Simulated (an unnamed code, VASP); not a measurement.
# Ta: VASP beside the unnamed code

Contents of INCAR:

```
SYSTEM = Ta
ALGO = Fast
EDIFF = 1E-6
ENCUT = 520
GGA = PE
ISIF = 2
ISMEAR = 0
LASPH = .TRUE.
LCHARG = .FALSE.
LREAL = .FALSE.
LWAVE = .FALSE.
NBANDS = 30
NELM = 80
PREC = Accurate
SIGMA = 0.15
```

File KPOINTS:

```
k-points
0
G
  17 17 5
  0 0 0
```

File POSCAR:

```
Ta
1.0
   -1.6512800000      1.6512800000     -1.6512800000
   -1.6512800000     -1.6512800000      1.6512800000
    0.0000000000      7.7058632480      5.5043767520
Ta
4
Direct
   -0.2916375000      0.2916375000      0.8750000000
    0.4583375000      0.5416625000      0.1250000000
   -0.1249875000      0.1249875000      0.3750000000
    0.2916875000      0.7083125000      0.6250000000
```

Input for the unnamed code:

```yaml
crystal:
  lattice:
    - [-1.65128, 1.65128, -1.65128]
    - [-1.65128, -1.65128, 1.65128]
    - [0.0, 7.705863248, 5.504376752]
  atoms:
    - { symbol: Ta, position: [-0.2916375, 0.2916375, 0.875] }
    - { symbol: Ta, position: [0.4583375, 0.5416625, 0.125] }
    - { symbol: Ta, position: [-0.1249875, 0.1249875, 0.375] }
    - { symbol: Ta, position: [0.2916875, 0.7083125, 0.625] }
basis:
  ecutwfc: 420
kpoints:
  mp_grid: { grid: [17, 17, 5] }
hamiltonian:
  xc: pbe
scf:
  occupations: { method: gaussian, width: 0.15 }
output:
  forces: true
  stress: true
  eigenvalues: true
```

Alike in both runs: task single point; functional PBE; k mesh 17 × 17 × 5; occupations gaussian, width 0.15 eV; no spin polarisation.

```csv
,VASP,unnamed code
version,VASP 6.6.1,unnamed code
potentials or method,"VASP PAW PBE potentials, release 64 (Ta_pv)","scalar-relativistic, plane waves, PAW"
plane-wave cutoff (eV),520,420
valence electrons in the cell,44,52
```

The unnamed code gave:

| Item | Value |
| --- | --- |
| gap on the k mesh at the Fermi level (eV) | none |
| pressure (GPa) | 5.0 |
| traceless stress, the component that is largest in VASP (GPa) | 6.21 |
| rms of the force components (eV/Å) | 0.788 |

Question: What did VASP give for the same quantities?

Answer: gap on the k mesh at the Fermi level (eV): none; pressure (GPa): 5.2; traceless stress, the component that is largest in VASP (GPa): 6.33; rms of the force components (eV/Å): 0.806.

Atom by atom the forces differ by 0.019 eV/Å (rms over components). A gap of «none» marks a metal or a gap that the smearing closes. VASP's potentials hold 44 valence electrons a cell and the unnamed code's 52, so a difference there can come from the potentials and not from the codes.

Neither program's run includes spin-orbit coupling.

How long it took:

|  | VASP | unnamed code |
| --- | --- | --- |
| wall time | not given | 18 s |
| run on | 1 core | 2 threads |
| processor | Intel Xeon 6975P-C (Granite Rapids) | Intel Xeon Platinum 8259CL (Skylake/Cascade Lake) |
| launch command | `mpirun -np 1 vasp_std > vasp.out` | `dft run input.yaml --threads 2 --pin off --max-ram 5120MiB --backend cpu --events-out ev --progress --plain --runs-dir out` |

Each time is that of a single run on a shared host, so it is rough. A run may also have computed things that aren't shown. The unnamed code was a development build.
